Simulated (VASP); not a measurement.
A run of VASP 6.6.1:

The input POSCAR:

```
Ag
1.0
    3.7816700517      0.0000000000      0.0000000000
   -1.8908350259      3.2750223335      0.0000000000
    0.0000000000      0.0000000000      4.2904312645
Ag
3
Direct
    0.2254000000      0.0000000000      0.3333333333
    0.0000000000      0.2254000000      0.6666666667
    0.7746000000      0.7746000000      0.0000000000
```

INCAR.step1

```
PREC = Accurate
ENCUT = 600
ISMEAR = 0
SIGMA = 0.1
LREAL = False
LASPH = True
NELM = 100
GGA = PE
ALGO = Normal
EDIFF = 1E-4
LWAVE = True
LCHARG = False
```

INCAR.step2

```
PREC = Accurate
ENCUT = 600
EDIFF = 1E-6
ISMEAR = 0
SIGMA = 0.1
LREAL = False
LASPH = True
NELM = 100
ALGO = Normal
ISIF = 3
LWAVE = False
LCHARG = False
METAGGA = R2SCAN
LMIXTAU = True
IBRION = 2
NSW = 90
EDIFFG = -0.04
ISTART = 1
```

The input KPOINTS:

```
regular mesh
0
Gamma
  6 6 4
```

Potentials or basis: VASP PAW PBE potentials, release 64 (Ag).

Command:

```bash
$ cat potpaw_PBE.64/Ag/POTCAR > POTCAR
$ cp INCAR.step1 INCAR
$ mpirun -np 1 vasp_std > vasp.out
$ cp INCAR.step2 INCAR
$ mpirun -np 1 vasp_std > vasp.out
```

Hardware: 1 thread of Intel(R) Xeon(R) Platinum 8375C CPU @ 2.90GHz (Ice Lake), on a shared host.

**Question.** How long does it take, and how much memory?

**Answer.** Wall time 54 min on 1 thread of Intel(R) Xeon(R) Platinum 8375C CPU @ 2.90GHz (Ice Lake), on a shared host, peak memory 0.22 GiB. Counts: k points 24, ion steps 46.
